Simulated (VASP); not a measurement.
# BiSbP2 (P-1) in VASP: a series of runs

Runs on BiSbP2. Level: PBE. Tasks: single point.

Program: VASP 6.6.1. These are calculated values, not measurements. Logs are shortened: lines on timing, memory, paths and dates and some standing lists are left out, and cuts for length are marked.

**1. The cell of the first run**

The typed cell holds 8 atoms: a = 3.214 Å, b = 6.444 Å, c = 11.635 Å, α = 104.01°, β = 96.96°, γ = 92.59°.

**2. Single point, PBE**

Contents of INCAR:

```
SYSTEM = BiSbP2
PREC     = Accurate       ! precision mode
ENCUT    = 520            ! plane-wave cutoff, eV
EDIFF    = 1E-7           ! SCF threshold, eV
ISMEAR   = 0              ! smearing method
SIGMA    = 0.1            ! smearing width, eV
LREAL    = .FALSE.        ! projectors in reciprocal space
LASPH    = .TRUE.         ! aspherical terms in the spheres
NELM     = 100            ! most SCF steps
ALGO     = Normal         ! electronic algorithm
ISIF     = 2              ! what is computed and relaxed
LWAVE    = .FALSE.        ! write WAVECAR
LCHARG   = .FALSE.        ! write CHGCAR
GGA      = PE             ! functional
NBANDS   = 40             ! bands
```

Contents of KPOINTS:

```
Automatic mesh
0
G
  6 4 2
  0 0 0
```

Contents of POSCAR:

```
BiSbP2
1.0
    3.2143211321      0.0000000000      0.0000000000
   -0.2912356288      6.4372099601      0.0000000000
   -1.4106701553     -2.8825929869     11.1831453958
Sb Bi P
2 2 4
Direct
    0.0133518360      0.2542123574      0.9994324464
    0.9866481640      0.7457876426      0.0005675536
    0.6904768896      0.7576467588      0.5089944007
    0.3095231104      0.2423532412      0.4910055993
    0.0979449495      0.8555534726      0.2336990646
    0.5898489390      0.6380883978      0.2638417147
    0.4101510610      0.3619116022      0.7361582853
    0.9020550505      0.1444465274      0.7663009354
```

Potentials or basis: VASP PAW PBE potentials, release 64 (Sb, Bi_d, P).

On the command line:

```sh
cat potpaw_PBE.64/Sb/POTCAR potpaw_PBE.64/Bi_d/POTCAR potpaw_PBE.64/P/POTCAR > POTCAR
mpirun -np 1 vasp_std > vasp.out
```

OUTCAR:

```text
SYSTEM = BiSbP2
   PREC = Accurate
   ENCUT = 520
   EDIFF = 1E-7
   ISMEAR = 0
   LREAL = .FALSE.
   LASPH = .TRUE.
   NELM = 100
   ISIF = 2
   GGA = PE

 ion  position               nearest neighbor table
   1  0.013  0.254  0.999-   8 2.61   2 3.17   2 3.28
   2  0.987  0.746  0.001-   5 2.61   1 3.17   1 3.28
   3  0.690  0.758  0.509-   6 2.74   8 3.37   4 3.44   4 3.45   4 3.69   4 3.92
   4  0.310  0.242  0.491-   7 2.74   5 3.37   3 3.44   3 3.45   3 3.69   3 3.92
   5  0.098  0.856  0.234-   6 2.21   6 2.22   2 2.61   4 3.37
   6  0.590  0.638  0.264-   5 2.21   5 2.22   3 2.74
   7  0.410  0.362  0.736-   8 2.21   8 2.22   4 2.74
   8  0.902  0.144  0.766-   7 2.21   7 2.22   1 2.61   3 3.37

  LATTYP: Found a triclinic cell.
 ALAT       =     7.0698020432
 B/A-ratio  =     2.3194448690
 C/A-ratio  =     2.2120605695
 COS(alpha) =     0.0059997794
 COS(beta)  =     0.6990090018
 COS(gamma) =     0.7078123630

  Lattice vectors:

 A1 = (  -2.9230855033,  -6.4372099601,   0.0000000000)
 A2 = (  -7.5480767907,  -9.3198029470,  11.1831453958)
 A3 = (  -4.4355008513,  -9.9918269333, -11.1831453958)

Analysis of symmetry for initial positions (statically):
=====================================================================
 Subroutine PRICEL returns:
 Original cell was already a primitive cell.

 Routine SETGRP: Setting up the symmetry group for a
 triclinic supercell.

 Subroutine GETGRP returns: Found  2 space group operations
 (whereof  2 operations were pure point group operations)
 out of a pool of  2 trial point group operations.

The static configuration has the point symmetry S_2 .

Analysis of symmetry for dynamics (positions and initial velocities):
=====================================================================
 Subroutine PRICEL returns:
 Original cell was already a primitive cell.

 Routine SETGRP: Setting up the symmetry group for a
 triclinic supercell.

 Subroutine GETGRP returns: Found  2 space group operations
 (whereof  2 operations were pure point group operations)
 out of a pool of  2 trial point group operations.

The dynamic configuration has the point symmetry S_2 .

 Subroutine INISYM returns: Found  2 space group operations
 (whereof  2 operations are pure point group operations),
 and found     1 'primitive' translations

----------------------------------------------------------------------------------------

                                     Primitive cell

  volume of cell :     231.3934

  direct lattice vectors                    reciprocal lattice vectors
     3.214321132  0.000000000  0.000000000     0.311107683  0.014075297  0.042871988
    -0.291235629  6.437209960  0.000000000     0.000000000  0.155346805  0.040042546
    -1.410670155 -2.882592987 11.183145396     0.000000000  0.000000000  0.089420281

  length of vectors
     3.214321132  6.443794710 11.634520770     0.314363025  0.160424547  0.089420281

  position of ions in fractional coordinates (direct lattice)
     0.013351836  0.254212357  0.999432446
     0.986648164  0.745787643  0.000567554
     0.690476890  0.757646759  0.508994401
     0.309523110  0.242353241  0.491005599
     0.097944949  0.855553473  0.233699065
     0.589848939  0.638088398  0.263841715
     0.410151061  0.361911602  0.736158285
     0.902055051  0.144446527  0.766300935

  ion indices of the primitive-cell ions
   primitive index   ion index
                 1           1
                 2           2
                 3           3
                 4           4
                 5           5
                 6           6
                 7           7
                 8           8

----------------------------------------------------------------------------------------

 KPOINTS: Automatic mesh

Automatic generation of k-mesh.
 Grid dimensions read from file:
 generate k-points for:    6    4    2

 Generating k-lattice:

  Cartesian coordinates                     Fractional coordinates (reciprocal lattice)
     0.051851281  0.002345883  0.007145331     0.166666667 -0.000000000  0.000000000
     0.000000000  0.038836701  0.010010636     0.000000000  0.250000000  0.000000000
     0.000000000  0.000000000  0.044710140     0.000000000  0.000000000  0.500000000

  Length of vectors
     0.052393838  0.040106137  0.044710140

  Shift w.r.t. Gamma in fractional coordinates (k-lattice)
     0.000000000  0.000000000  0.000000000

 Subroutine IBZKPT returns following result:
 ===========================================

 Found     28 irreducible k-points:

 Following reciprocal coordinates:
            Coordinates               Weight
  0.000000  0.000000  0.000000      1.000000
  0.166667 -0.000000  0.000000      2.000000
  0.333333 -0.000000  0.000000      2.000000
  0.500000 -0.000000  0.000000      1.000000
  0.000000  0.250000 -0.000000      2.000000
  0.166667  0.250000 -0.000000      2.000000
[... 16 lines left out ...]
 -0.333333  0.250000  0.500000      2.000000
 -0.166667  0.250000  0.500000      2.000000
 [... further k-points ...]
   k-points           NKPTS =     28   k-points in BZ     NKDIM =     28   number of bands    NBANDS=     40
   number of dos      NEDOS =    301   number of ions     NIONS =      8
   total plane-waves  NPLWV = 103680
   dimension x,y,z NGX =    24 NGY =   48 NGZ =   90
   dimension x,y,z NGXF=    48 NGYF=   96 NGZF=  180
   ions per type =               2   2   4
   NGX,Y,Z   is equivalent  to a cutoff of  12.41, 12.38, 12.86 a.u.
   NGXF,Y,Z  is equivalent  to a cutoff of  24.83, 24.77, 25.72 a.u.
 SYSTEM =  BiSbP2
   PREC   = accura    normal or accurate (medium, high low for compatibility)
   ISTART =      0    job   : 0-new  1-cont  2-samecut
   ICHARG =      2    charge: 1-file 2-atom 10-const
   ISPIN  =      1    spin polarized calculation?
   LNONCOLLINEAR =      F non collinear calculations
   LSORBIT =      F    spin-orbit coupling
   LASPH  =      T    aspherical Exc in radial PAW
   ENCUT  =  520.0 eV  38.22 Ry    6.18 a.u.   5.98 11.98 21.63*2*pi/ulx,y,z
   NELM   =    100;   NELMIN=  2; NELMDL= -5     # of ELM steps
   EDIFF  = 0.1E-06   stopping-criterion for ELM
   LREAL  =      F    real-space projection
   EDIFFG = 0.1E-05   stopping-criterion for IOM
   NSW    =      0    number of steps for IOM
   IBRION =     -1    ionic relax: 0-MD 1-quasi-New 2-CG
   NFREE  =      0    steps in history (QN), initial steepest desc. (CG)
   ISIF   =      2    stress and relaxation
   ISYM   =      2    0-nonsym 1-usesym 2-fastsym
   POTIM  = 0.5000    time-step for ionic-motion
   TEBEG  =    0.0;   TEEND  =   0.0 temperature during run
   PSTRESS=    0.0 pullay stress
   NELECT =      60.0000    total number of electrons
   NUPDOWN=      -1.0000    fix difference up-down
   EMIN   =  10.00;   EMAX   =-10.00  energy-range for DOS
   EFERMI =   0.00;   METHOD = LEGACY
   ISMEAR =     0;   SIGMA  =   0.10  broadening in eV -4-tet -1-fermi 0-gaus
   EFERMI_NEDOS =   21; number of points for ismear=-14 and -15
   IALGO  =     38    algorithm
   IMIX   =      4    mixing-type and parameters
     AMIX     =   0.40;   BMIX     =  1.00
     AMIX_MAG =   1.60;   BMIX_MAG =  1.00
  volume/ion in A,a.u.               =      28.92       195.19
  Fermi-wavevector in a.u.,A,eV,Ry     =   1.043939  1.972758 14.827735  1.089808
  Thomas-Fermi vector in A             =   2.178670
   LORBIT       =      0    0 simple, 1 ext, 2 COOP (PROOUT), +10 PAW based schemes
   GGA     = PE    functional components
   LHFCALC =     F    Hartree Fock is set to
   AEXX    =    0.0000 exact exchange contribution
   IVDW    =     0    specifies the selected vdW correction
   LEPSILON=     F    determine dielectric tensor
   LRPA    =     F    only Hartree local field effects (RPA)
 non-spin polarized calculation
 Gauss-broadening in eV      SIGMA  =   0.10
  energy-cutoff  :      520.00
  volume of cell :      231.39
 maximum number of plane-waves:      6267
   NGX = 11   NGY = 23   NGZ = 43

 number of electron      60.0000004 magnetization

 Free energy of the ion-electron system (eV)
  ---------------------------------------------------
  ext. energy  EPLUGINS =         0.00000000
  ---------------------------------------------------
  free energy    TOTEN  =       -37.14296004 eV

  energy without entropy =      -37.13806018  energy(sigma->0) =      -37.14051011

 E-fermi :   5.5243     XC(G=0):  -9.0120

 val. band max:        5.4620273167   @ k =   0.3333   0.5000   0.5000
 cond. band min:       5.6748439533   @ k =   0.3333   0.5000   0.0000
 fundamental gap:      0.2128166365
 Fermi energy:         5.5243076851

 k-point     1 :       0.0000    0.0000    0.0000
  band No.  band energies     occupation
      1     -17.7270      2.00000
      2     -17.7159      2.00000
      3     -17.5864      2.00000
      4     -17.5426      2.00000
      5     -17.5096      2.00000
      6     -17.4868      2.00000
[... 32 lines left out ...]
     39       9.7774      0.00000
     40       9.8581      0.00000

 k-point     2 :       0.1667   -0.0000    0.0000
  band No.  band energies     occupation
      1     -17.6482      2.00000
      2     -17.6363      2.00000
      3     -17.5784      2.00000
      4     -17.5393      2.00000
      5     -17.5303      2.00000
      6     -17.5135      2.00000
[... 32 lines left out ...]
     39       9.3272      0.00000
     40       9.8168      0.00000

 k-point     3 :       0.3333   -0.0000    0.0000
  band No.  band energies     occupation
      1     -17.5806      2.00000
      2     -17.5682      2.00000
      3     -17.5644      2.00000
      4     -17.5535      2.00000
      5     -17.5384      2.00000
      6     -17.5261      2.00000
[... 853 lines left out ...]
  band No.  band energies     occupation
      1     -17.6039      2.00000
      2     -17.5797      2.00000
      3     -17.5605      2.00000
      4     -17.5594      2.00000
      5     -17.5281      2.00000
      6     -17.5135      2.00000
[... 32 lines left out ...]
     39       8.6310      0.00000
     40       8.7440      0.00000

 k-point    24 :      -0.1667    0.2500    0.5000
  band No.  band energies     occupation
      1     -17.6466      2.00000
      2     -17.6415      2.00000
      3     -17.5778      2.00000
      4     -17.5364      2.00000
      5     -17.5293      2.00000
      6     -17.5142      2.00000
[... 32 lines left out ...]
     39       9.0746      0.00000
     40       9.4819      0.00000

 [... further k-points ...]

------------------------ aborting loop because EDIFF is reached ----------------------------------------

  FORCE on cell =-STRESS in cart. coord.  units (eV):
  Direction    XX          YY          ZZ          XY          YZ          ZX
  --------------------------------------------------------------------------------------
  -------------------------------------------------------------------------------------
  Total        0.0713400     -0.3229132     -0.0141346      0.0600643      0.0495801      0.3254438
  in kB        0.4939614     -2.2358642     -0.0978686      0.4158875      0.3432946      2.2533862
  external PRESSURE =      -0.6132572 kB  Pullay stress =       0.0000000 kB

 VOLUME and BASIS-vectors are now :
 -----------------------------------------------------------------------------
  energy-cutoff  :      520.00
  volume of cell :      231.39
      direct lattice vectors                 reciprocal lattice vectors
     3.214321132  0.000000000  0.000000000     0.311107683  0.014075297  0.042871988
    -0.291235629  6.437209960  0.000000000     0.000000000  0.155346805  0.040042546
    -1.410670155 -2.882592987 11.183145396     0.000000000  0.000000000  0.089420281

 POSITION                                       TOTAL-FORCE (eV/Angst)
 -----------------------------------------------------------------------------------
     -1.44099     -1.24454     11.17680         0.008772      0.031972      0.019166
      2.95340      4.79916      0.00635        -0.008772     -0.031972     -0.019166
      1.28074      3.40991      5.69216        -0.197127     -0.080377     -0.021317
      0.23168      0.14471      5.49099         0.197127      0.080377      0.021317
     -0.26401      4.83372      2.61349         0.007030     -0.070354      0.025493
      1.33794      3.34696      2.95058        -0.010982      0.065808     -0.008177
      0.17448      0.20766      8.23257         0.010982     -0.065808      0.008177
      1.77643     -1.27910      8.56965        -0.007030      0.070354     -0.025493
 -----------------------------------------------------------------------------------
    total drift:                               -0.000000     -0.000000      0.000000

  FREE ENERGIE OF THE ION-ELECTRON SYSTEM (eV)
  ---------------------------------------------------
  free  energy   TOTEN  =       -37.1429600417 eV

  energy  without entropy=      -37.1380601829  energy(sigma->0) =      -37.14051011
```

Run time: 11 min. Hardware: 1 thread of Intel Xeon 8259CL, shared host; peak memory 0.46 GiB.

Results:

```yaml
Free_energy: -37.1430 eV
Pressure: -0.1 GPa
Largest_force: 0.214 eV/Å
Band_gap_on_the_k_mesh: zero (bands 30 and 31 overlap by 3.21 eV)
```

Forces on the atoms (eV/Å):
```
Sb   0.009  0.032  0.019
Sb  -0.009 -0.032 -0.019
Bi  -0.197 -0.080 -0.021
Bi   0.197  0.080  0.021
P    0.007 -0.070  0.025
P   -0.011  0.066 -0.008
P    0.011 -0.066  0.008
P   -0.007  0.070 -0.025
```

Stress tensor (GPa, compression positive):
```
 0.05  0.04  0.23
 0.04 -0.22  0.03
 0.23  0.03 -0.01
```

Caveat: spin-orbit coupling is left out, which moves the levels of the heavy elements.

**3. Single point, PBE**

This run uses another cell than the first one, of 29.66 Å³/atom.

INCAR is that of step 2.

Contents of KPOINTS:

```
regular mesh
0
G
  6 4 2
  0 0 0
```

Contents of POSCAR:

```
BiSbP2
1.0
    3.2153755806      0.0560171720      0.1337525076
   -0.1791475113      6.5723813226      0.0035925179
   -0.9960222408     -2.9426854012     11.1750768442
Sb Bi P
2 2 4
Direct
   -0.0023429370      0.2728182576      1.0009203559
    1.0023429370      0.7271817424     -0.0009203559
    0.5982802951      0.7537732005      0.5054123178
    0.4017197049      0.2462267995      0.4945876822
    0.0490166610      0.8465212420      0.2310185004
    0.5498978501      0.6348058958      0.2627225750
    0.4501021499      0.3651941042      0.7372774250
    0.9509833390      0.1534787580      0.7689814996
```

Potentials or basis: VASP PAW PBE potentials, release 64 (Sb, Bi_d, P).

On the command line:

```sh
cat potpaw_PBE.64/Sb/POTCAR potpaw_PBE.64/Bi_d/POTCAR potpaw_PBE.64/P/POTCAR > POTCAR
mpirun -np 1 vasp_std > vasp.out
```

Wall time 8.1 min (1 thread of Intel Xeon 8259CL, shared host); peak memory 0.47 GiB.

The run converged. Its results:

- Free energy: -37.2205 eV
- Pressure: -0.1 GPa
- Largest force: 0.079 eV/Å
- Band gap on the k mesh: zero (bands 30 and 31 overlap by 3.30 eV)

Forces on the atoms (eV/Å):
```
Sb  -0.005  0.000  0.012
Sb   0.005  0.000 -0.012
Bi   0.002 -0.006 -0.018
Bi  -0.002  0.006  0.018
P    0.001 -0.074  0.026
P    0.000  0.069 -0.011
P    0.000 -0.069  0.011
P   -0.001  0.074 -0.026
```

Stress tensor (GPa, compression positive):
```
-0.07  0.01 -0.02
 0.01 -0.13  0.04
-0.02  0.04  0.00
```

Levels at points of the mesh, in eV from the Fermi level:
| k point | band 26 | band 27 | band 28 | band 29 | band 30 | band 31 | band 32 | band 33 | band 34 | band 35 |
| --- | --- | --- | --- | --- | --- | --- | --- | --- | --- | --- |
| (0.00, 0.00, 0.00) | -2.28 | -1.74 | -0.54 | 0.97 | 1.42 | 1.58 | 2.05 | 2.10 | 3.21 | 3.24 |
| (0.50, 0.00, 0.00) | -2.52 | -2.51 | -2.28 | -2.07 | -2.00 | -1.55 | -1.28 | 1.40 | 1.43 | 1.69 |
| (0.00, 0.50, 0.00) | -1.68 | -1.67 | -1.41 | -0.57 | 0.02 | 1.16 | 1.40 | 2.00 | 2.06 | 2.86 |
| (0.50, 0.50, 0.00) | -2.87 | -2.34 | -2.09 | -1.75 | -1.68 | -0.02 | 0.65 | 0.96 | 1.08 | 2.25 |
| (0.00, 0.00, 0.50) | -2.28 | -1.59 | -1.55 | 1.28 | 1.53 | 2.07 | 2.11 | 2.76 | 2.96 | 3.23 |
| (0.50, 0.00, 0.50) | -2.57 | -2.49 | -2.23 | -2.07 | -2.00 | -1.77 | -1.25 | 1.77 | 1.81 | 2.10 |
| (0.00, 0.50, 0.50) | -1.48 | -1.41 | -1.11 | -0.95 | 0.33 | 0.71 | 1.02 | 1.51 | 2.09 | 2.55 |
| (0.50, 0.50, 0.50) | -2.69 | -2.68 | -2.49 | -1.44 | -1.42 | -0.06 | 0.71 | 0.87 | 1.11 | 2.35 |

Caveat: spin-orbit coupling is left out, which moves the levels of the heavy elements.

The gap in the log of VASP goes by the Fermi energy; the results here count the filled bands.